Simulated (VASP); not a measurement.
# Zr2SiO4 in VASP: single point with PBE+D3(BJ)

Aim: the single point of Zr2SiO4 with PBE+D3(BJ).

Program: VASP 6.6.1. These are calculated values, not measurements. Logs are shortened: lines on timing, memory, paths and dates and some standing lists are left out, and cuts for length are marked.

## (1) The cell of the first run

The cell holds a slab with vacuum, 7 atoms: a = 3.597 Å, b = 3.597 Å, c = 21.373 Å, α = 90.00°, β = 90.00°, γ = 120.00°.

## (2) Single point, PBE+D3(BJ), collinear spin

The input, INCAR:

```
SYSTEM = Zr2SiO4
PREC     = Accurate       ! precision mode
ENCUT    = 520            ! plane-wave cutoff, eV
EDIFF    = 1E-6           ! SCF threshold, eV
ISMEAR   = 0              ! smearing method
SIGMA    = 0.05           ! smearing width, eV
LREAL    = .False.        ! projectors in reciprocal space
LASPH    = .True.         ! aspherical terms in the spheres
NELM     = 200            ! most SCF steps
ALGO     = Normal         ! electronic algorithm
ISIF     = 2              ! what is computed and relaxed
LWAVE    = .False.        ! write WAVECAR
LCHARG   = .True.         ! write CHGCAR
ISPIN    = 2              ! spin polarisation
MAGMOM   = 0 0 0 0 0 0 2  ! initial moments
LORBIT   = 11             ! projections on sites
LMAXMIX  = 4              ! l up to which the mixer works
LDIPOL   = .True.       
IDIPOL   = 3            
DIPOL    = 0.5 0.5 0.323
GGA      = PE             ! functional
IVDW     = 12             ! dispersion correction
LVHAR    = .True.       
LVACPOTAV= .True.       
NBANDS   = 39             ! bands
GGA_COMPAT= .False.      
NELMDL   = -8           
KPAR     = 4
```

The input, KPOINTS:

```
Automatic mesh
0
Gamma
  9 9 1
  0 0 0
```

The input, POSCAR:

```
Zr2SiO4
1.0
    3.5974414580      0.0000000000      0.0000000000
   -1.7987207290      3.1154756913      0.0000000000
    0.0000000000      0.0000000000     21.3728427344
O Zr Si
4 2 1
Direct
    0.0000000000      0.0000000000      0.1871533913
    0.3333333333      0.6666666667      0.2558690668
    0.6666666667      0.3333333333      0.3197992968
    0.0000000000      0.0000000000      0.3917514782
    0.6666666667      0.3333333333      0.2215112290
    0.3333333333      0.6666666667      0.3546358399
    0.1666666667      0.6666666667      0.5321165217
```

Potentials or basis: VASP PAW PBE potentials, release 64 (O, Zr_sv, Si).

Launch:

```
cat potpaw_PBE.64/O/POTCAR potpaw_PBE.64/Zr_sv/POTCAR potpaw_PBE.64/Si/POTCAR > POTCAR
mpirun -np 4 vasp_std > vasp.out
```

OUTCAR:

```text
SYSTEM = Zr2SiO4
   PREC = Accurate
   ENCUT = 520
   EDIFF = 1E-6
   ISMEAR = 0
   LREAL = .False.
   LASPH = .True.
   NELM = 200
   ISIF = 2
   ISPIN = 2
   LORBIT = 11
   GGA = PE
   IVDW = 12
   NELMDL = -8
 IVDW          = 12

 ion  position               nearest neighbor table
   1  0.000  0.000  0.187-   5 2.20   5 2.20   5 2.20
   2  0.333  0.667  0.256-   6 2.11   5 2.20   5 2.20   5 2.20
   3  0.667  0.333  0.320-   5 2.10   6 2.21   6 2.21   6 2.21
   4  0.000  0.000  0.392-   6 2.22   6 2.22   6 2.22
   5  0.667  0.333  0.222-   3 2.10   1 2.20   1 2.20   1 2.20   2 2.20   2 2.20   2 2.20   6 3.52
                             6 3.52   6 3.52
   6  0.333  0.667  0.355-   2 2.11   3 2.21   3 2.21   3 2.21   4 2.22   4 2.22   4 2.22   5 3.52
                             5 3.52   5 3.52
   7  0.167  0.667  0.532-

  LATTYP: Found a hexagonal cell.
 ALAT       =     3.5974414580
 C/A-ratio  =     5.9411231521

  Lattice vectors:

 A1 = (   3.5974414580,   0.0000000000,   0.0000000000)
 A2 = (  -1.7987207290,   3.1154756913,   0.0000000000)
 A3 = (   0.0000000000,   0.0000000000,  21.3728427344)

Analysis of symmetry for initial positions (statically):
=====================================================================
 Subroutine PRICEL returns:
 Original cell was already a primitive cell.

 Routine SETGRP: Setting up the symmetry group for a
 hexagonal supercell.

 Subroutine GETGRP returns: Found  1 space group operations
 (whereof  1 operations were pure point group operations)
 out of a pool of 24 trial point group operations.

The static configuration has the point symmetry C_1 .

Analysis of symmetry for dynamics (positions and initial velocities):
=====================================================================
 Subroutine PRICEL returns:
 Original cell was already a primitive cell.

 Routine SETGRP: Setting up the symmetry group for a
 hexagonal supercell.

 Subroutine GETGRP returns: Found  1 space group operations
 (whereof  1 operations were pure point group operations)
 out of a pool of 24 trial point group operations.

The dynamic configuration has the point symmetry C_1 .

Analysis of structural, dynamic, and magnetic symmetry:
=====================================================================
 Subroutine PRICEL returns:
 Original cell was already a primitive cell.

 Routine SETGRP: Setting up the symmetry group for a
 hexagonal supercell.

 Subroutine GETGRP returns: Found  1 space group operations
 (whereof  1 operations were pure point group operations)
 out of a pool of 24 trial point group operations.

The overall configuration has the point symmetry C_1 .

 Subroutine INISYM returns: Found  1 space group operations
 (whereof  1 operations are pure point group operations),
 and found     1 'primitive' translations

----------------------------------------------------------------------------------------

                                     Primitive cell

  volume of cell :     239.5413

  direct lattice vectors                    reciprocal lattice vectors
     3.597441458  0.000000000  0.000000000     0.277975337  0.160489135  0.000000000
    -1.798720729  3.115475691  0.000000000     0.000000000  0.320978271  0.000000000
     0.000000000  0.000000000 21.372842734     0.000000000  0.000000000  0.046788348

  length of vectors
     3.597441458  3.597441458 21.372842734     0.320978271  0.320978271  0.046788348

  position of ions in fractional coordinates (direct lattice)
     0.000000000  0.000000000  0.187153391
     0.333333333  0.666666667  0.255869067
     0.666666667  0.333333333  0.319799297
     0.000000000  0.000000000  0.391751478
     0.666666667  0.333333333  0.221511229
     0.333333333  0.666666667  0.354635840
     0.166666667  0.666666667  0.532116522

  ion indices of the primitive-cell ions
   primitive index   ion index
                 1           1
                 2           2
                 3           3
                 4           4
                 5           5
                 6           6
                 7           7

----------------------------------------------------------------------------------------

 KPOINTS: Automatic mesh

Automatic generation of k-mesh.
 Grid dimensions read from file:
 generate k-points for:    9    9    1

 Generating k-lattice:

  Cartesian coordinates                     Fractional coordinates (reciprocal lattice)
     0.030886149  0.017832126  0.000000000     0.111111111  0.000000000  0.000000000
     0.000000000  0.035664252  0.000000000     0.000000000  0.111111111  0.000000000
     0.000000000  0.000000000  0.046788348     0.000000000  0.000000000  1.000000000

  Length of vectors
     0.035664252  0.035664252  0.046788348

  Shift w.r.t. Gamma in fractional coordinates (k-lattice)
     0.000000000  0.000000000  0.000000000

 Subroutine IBZKPT returns following result:
 ===========================================

 Found     41 irreducible k-points:

 Following reciprocal coordinates:
            Coordinates               Weight
  0.000000  0.000000  0.000000      1.000000
  0.111111 -0.000000  0.000000      2.000000
  0.000000  0.111111  0.000000      2.000000
 -0.111111  0.111111  0.000000      2.000000
  0.222222  0.000000  0.000000      2.000000
  0.000000  0.222222  0.000000      2.000000
[... 16 lines left out ...]
  0.333333  0.111111  0.000000      2.000000
 -0.111111  0.444444  0.000000      2.000000
 [... further k-points ...]
   k-points           NKPTS =     41   k-points in BZ     NKDIM =     41   number of bands    NBANDS=     39
   number of dos      NEDOS =    301   number of ions     NIONS =      7
   total plane-waves  NPLWV = 125440
   dimension x,y,z NGX =    28 NGY =   28 NGZ =  160
   dimension x,y,z NGXF=    56 NGYF=   56 NGZF=  320
   ions per type =               4   2   1
   NGX,Y,Z   is equivalent  to a cutoff of  12.94, 12.94, 12.45 a.u.
   NGXF,Y,Z  is equivalent  to a cutoff of  25.88, 25.88, 24.89 a.u.
 SYSTEM =  Zr2SiO4
   PREC   = accura    normal or accurate (medium, high low for compatibility)
   ISTART =      0    job   : 0-new  1-cont  2-samecut
   ICHARG =      2    charge: 1-file 2-atom 10-const
   ISPIN  =      2    spin polarized calculation?
   LNONCOLLINEAR =      F non collinear calculations
   LSORBIT =      F    spin-orbit coupling
   LASPH  =      T    aspherical Exc in radial PAW
   ENCUT  =  520.0 eV  38.22 Ry    6.18 a.u.   6.69  6.69 39.74*2*pi/ulx,y,z
   NELM   =    200;   NELMIN=  2; NELMDL= -8     # of ELM steps
   EDIFF  = 0.1E-05   stopping-criterion for ELM
   LREAL  =      F    real-space projection
   EDIFFG = 0.1E-04   stopping-criterion for IOM
   NSW    =      0    number of steps for IOM
   IBRION =     -1    ionic relax: 0-MD 1-quasi-New 2-CG
   NFREE  =      0    steps in history (QN), initial steepest desc. (CG)
   ISIF   =      2    stress and relaxation
   ISYM   =      2    0-nonsym 1-usesym 2-fastsym
   POTIM  = 0.5000    time-step for ionic-motion
   TEBEG  =    0.0;   TEEND  =   0.0 temperature during run
   PSTRESS=    0.0 pullay stress
   NELECT =      52.0000    total number of electrons
   NUPDOWN=      -1.0000    fix difference up-down
   EMIN   =  10.00;   EMAX   =-10.00  energy-range for DOS
   EFERMI =   0.00;   METHOD = LEGACY
   ISMEAR =     0;   SIGMA  =   0.05  broadening in eV -4-tet -1-fermi 0-gaus
   EFERMI_NEDOS =   21; number of points for ismear=-14 and -15
   IALGO  =     38    algorithm
   IMIX   =      4    mixing-type and parameters
     AMIX     =   0.40;   BMIX     =  1.00
     AMIX_MAG =   1.60;   BMIX_MAG =  1.00
  volume/ion in A,a.u.               =      34.22       230.93
  Fermi-wavevector in a.u.,A,eV,Ry     =   0.983896  1.859294 13.171135  0.968051
  Thomas-Fermi vector in A             =   2.115088
   LORBIT       =     11    0 simple, 1 ext, 2 COOP (PROOUT), +10 PAW based schemes
   GGA     = PE    functional components
   LHFCALC =     F    Hartree Fock is set to
   AEXX    =    0.0000 exact exchange contribution
   IVDW    =    12    specifies the selected vdW correction
   LEPSILON=     F    determine dielectric tensor
   LRPA    =     F    only Hartree local field effects (RPA)
 spin polarized calculation
 Gauss-broadening in eV      SIGMA  =   0.05
  energy-cutoff  :      520.00
  volume of cell :      239.54
 maximum number of plane-waves:      6511
   NGX = 13   NGY = 13   NGZ = 79

 dipolmoment           0.000000      0.000000     -0.001710 electrons x Angstroem

 number of electron      51.9999998 magnetization      -0.0040813

 number of electron      51.9999998 magnetization       0.0469175

 dipolmoment           0.000000      0.000000      0.037178 electrons x Angstroem

 Free energy of the ion-electron system (eV)
  ---------------------------------------------------
  ext. energy  EPLUGINS =         0.00000000
  ---------------------------------------------------
  free energy    TOTEN  =       -58.61776045 eV

  energy without entropy =      -58.61616026  energy(sigma->0) =      -58.61696036

 E-fermi :   0.3800     XC(G=0):  -5.1526

 val. band max:        0.3753244553   @ k =   0.3333  -0.1111   0.0000
 cond. band min:       0.4039894961   @ k =   0.2222   0.1111   0.0000
 fundamental gap:      0.0286650408
 Fermi energy:         0.3799532248

 spin component 1

 k-point     1 :       0.0000    0.0000    0.0000
  band No.  band energies     occupation
      1     -49.9346      1.00000
      2     -49.8904      1.00000
      3     -28.3783      1.00000
      4     -27.9283      1.00000
      5     -27.7622      1.00000
      6     -27.7611      1.00000
[... 30 lines left out ...]
     37       5.6087      0.00000
     38       5.8707      0.00000
[... 941 lines left out ...]
     37       5.4980      0.00000
     38       6.0501      0.00000

 [... further k-points ...]

 spin component 2

 k-point     1 :       0.0000    0.0000    0.0000
  band No.  band energies     occupation
      1     -49.9341      1.00000
      2     -49.8902      1.00000
      3     -28.3778      1.00000
      4     -27.9278      1.00000
      5     -27.7617      1.00000
      6     -27.7607      1.00000
[... 30 lines left out ...]
     37       5.6146      0.00000
     38       5.8989      0.00000
[... 941 lines left out ...]
     37       5.4996      0.00000
     38       6.0597      0.00000

 [... further k-points ...]

 [bands above 38 left out]

------------------------ aborting loop because EDIFF is reached ----------------------------------------

 Edisp (eV)   -1.39057

 E8    (eV) :    -0.6089

  FORCE on cell =-STRESS in cart. coord.  units (eV):
  Direction    XX          YY          ZZ          XY          YZ          ZX
  --------------------------------------------------------------------------------------
  -------------------------------------------------------------------------------------
  Total      -9.11150    -9.07448     0.20676     0.00780     0.07909    -0.14410
  in kB     -60.94245   -60.69488     1.38291     0.05217     0.52903    -0.96383
  external pressure =      -40.08 kB  Pullay stress =        0.00 kB

 VOLUME and BASIS-vectors are now :
 -----------------------------------------------------------------------------
  energy-cutoff  :      520.00
  volume of cell :      239.54
      direct lattice vectors                 reciprocal lattice vectors
     3.597441458  0.000000000  0.000000000     0.277975337  0.160489135  0.000000000
    -1.798720729  3.115475691  0.000000000     0.000000000  0.320978271  0.000000000
     0.000000000  0.000000000 21.372842734     0.000000000  0.000000000  0.046788348

 POSITION                                       TOTAL-FORCE (eV/Angst)
 -----------------------------------------------------------------------------------
      0.00000      0.00000      4.00000        -0.000392      0.000128     -0.592894
     -0.00000      2.07698      5.46865        -0.001279     -0.000536      0.236621
      1.79872      1.03849      6.83502         0.001083     -0.007077      0.032407
      0.00000      0.00000      8.37284         0.009251     -0.024919     -0.038221
      1.79872      1.03849      4.73432         0.000214     -0.000413      0.266620
     -0.00000      2.07698      7.57958         0.031851      0.008588      0.221053
     -0.59957      2.07698     11.37284        -0.040727      0.024229     -0.125587
 -----------------------------------------------------------------------------------
    total drift:                               -0.000014     -0.000017      0.000393

  FREE ENERGIE OF THE ION-ELECTRON SYSTEM (eV)
  ---------------------------------------------------
  free  energy   TOTEN  =       -60.0083255943 eV

  energy  without entropy=      -60.0067254040  energy(sigma->0) =      -60.00752550

 vacuum level on the upper side and lower side of the slab         5.057         4.459

 total charge

# of ion       s       p       d       tot
------------------------------------------
    1        1.560   3.459   0.000   5.019
    2        1.567   3.548   0.000   5.115
    3        1.567   3.546   0.000   5.113
    4        1.563   3.437   0.000   5.000
    5        2.169   6.038   1.324   9.531
    6        2.167   6.036   1.306   9.509
    7        0.948   0.495   0.000   1.443
--------------------------------------------------
tot         11.541  26.559   2.630  40.729

 magnetization (x)

# of ion       s       p       d       tot
------------------------------------------
    1       -0.000   0.000   0.000   0.000
    2        0.000   0.000   0.000   0.000
    3       -0.000   0.000   0.000   0.000
    4        0.000   0.002   0.000   0.002
    5        0.000   0.000   0.000   0.000
    6        0.000   0.000   0.001   0.001
    7        0.000   0.011   0.000   0.011
--------------------------------------------------
tot          0.001   0.013   0.001   0.014
```

Run time: 30 min. Hardware: 4 MPI ranks of Intel Xeon Platinum 8259CL at 2.50GHz (Skylake/Cascade Lake), shared host; peak memory 0.84 GiB.

Results:

- Free energy: -60.0083 eV
- Largest force: 0.593 eV/Å
- Net moment: 0.05 μB per cell
- Valence electrons inside the program's atomic spheres: O 5.02, 5.12, 5.11, 5.00; Zr 9.53, 9.51; Si 1.44
- Dispersion energy per atom: -0.199 eV

Forces in eV/Å, atoms in the order of the input:
```
O    0.000  0.000 -0.593
O   -0.001 -0.001  0.237
O    0.001 -0.007  0.032
O    0.009 -0.025 -0.038
Zr   0.000  0.000  0.267
Zr   0.032  0.009  0.221
Si  -0.041  0.024 -0.126
```
